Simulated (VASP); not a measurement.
Wanted: the native input for a VASP 6.6.1 run.

```yaml
Task: relaxation of shape and atoms at fixed volume
Functional: r2SCAN
Potentials_or_basis: VASP PAW PBE potentials, release 64 (Li_sv, Nb_sv, O)
Cutoff: 600 eV
k_mesh: 6 × 6 × 6
Occupations: gaussian, width 0.02 eV
Spin: no spin polarisation
Dipole_correction: no
Further_INCAR_settings: ALGO = Normal; EDIFF = 1e-06; IBRION = 2; EDIFFG = -0.01; NSW = 50; ISIF = 4
```

Crystal: LiNbO3.

```xyz
10
Lattice="2.5782 1.4885 4.6908 -2.5782 1.4885 4.6908 0.0000 -2.9770 4.6908" Properties=species:S:1:pos:R:3 pbc="T T T"
Li    0.0000    0.0000    5.0193
Li    0.0000    0.0000    9.0531
Nb    0.0000    0.0000    2.0233
Nb    0.0000    0.0000   12.0491
O    -1.0167    1.6173    8.1306
O    -0.8923   -1.6892    8.1306
O     1.9090    0.0718    8.1306
O     1.0167   -1.6173    5.9417
O     0.8923    1.6892    5.9417
O    -1.9090   -0.0718    5.9417
```

The input as run:

POSCAR

```
LiNbO3
1.0
    2.5781951664      1.4885216734      4.6907845809
   -2.5781951664      1.4885216734      4.6907845809
    0.0000000000     -2.9770433467      4.6907845809
Li Nb O
2 2 6
Direct
    0.3566782487      0.3566782487      0.3566782487
    0.6433217513      0.6433217513      0.6433217513
    0.1437774333      0.1437774333      0.1437774333
    0.8562225667      0.8562225667      0.8562225667
    0.5616877428      0.9560357580      0.2155917222
    0.2155917222      0.5616877428      0.9560357580
    0.9560357580      0.2155917222      0.5616877428
    0.4383122572      0.0439642420      0.7844082778
    0.7844082778      0.4383122572      0.0439642420
    0.0439642420      0.7844082778      0.4383122572
```

INCAR.step1

```
PREC = Accurate
ENCUT = 600
ISMEAR = 0
SIGMA = 0.02
LREAL = F
LASPH = T
NELM = 60
GGA = PE
ALGO = Normal
EDIFF = 1E-4
LWAVE = T
LCHARG = F
KPAR = 4
```

INCAR.step2

```
PREC = Accurate
ENCUT = 600
EDIFF = 1E-6
ISMEAR = 0
SIGMA = 0.02
LREAL = F
LASPH = T
NELM = 60
ALGO = Normal
ISIF = 4
LWAVE = F
LCHARG = F
METAGGA = R2SCAN
LMIXTAU = T
IBRION = 2
NSW = 50
EDIFFG = -0.01
ISTART = 1
KPAR = 4
```

KPOINTS

```
Automatic mesh
0
Gamma
  6 6 6
```

Potentials or basis: VASP PAW PBE potentials, release 64 (Li_sv, Nb_sv, O).

Launch:

```sh
$ cat potpaw_PBE.64/Li_sv/POTCAR potpaw_PBE.64/Nb_sv/POTCAR potpaw_PBE.64/O/POTCAR > POTCAR
$ cp INCAR.step1 INCAR
$ mpirun -np 4 vasp_std > vasp.out
$ cp INCAR.step2 INCAR
$ mpirun -np 4 vasp_std > vasp.out
```

It gave:

```
Energy gained by relaxing    : 4.5 meV/atom
Ionic steps                  : 7
Pressure after relaxing      : 2.1 GPa
Largest force after relaxing : 0.009 eV/Å
Band gap on the k mesh       : 4.41 eV
```

Caveat: the cutoff is under 1.25 times the usual one of these potentials, so pressure, stress and relaxed cells hold a basis-set (Pulay) error; the PAW data sets were made with another functional, which shifts forces and pressure a little.

Run time: 32 min on 4 MPI ranks on Oxide Virtual Turin-like Processor, on a shared host, peak memory 0.46 GiB a rank.
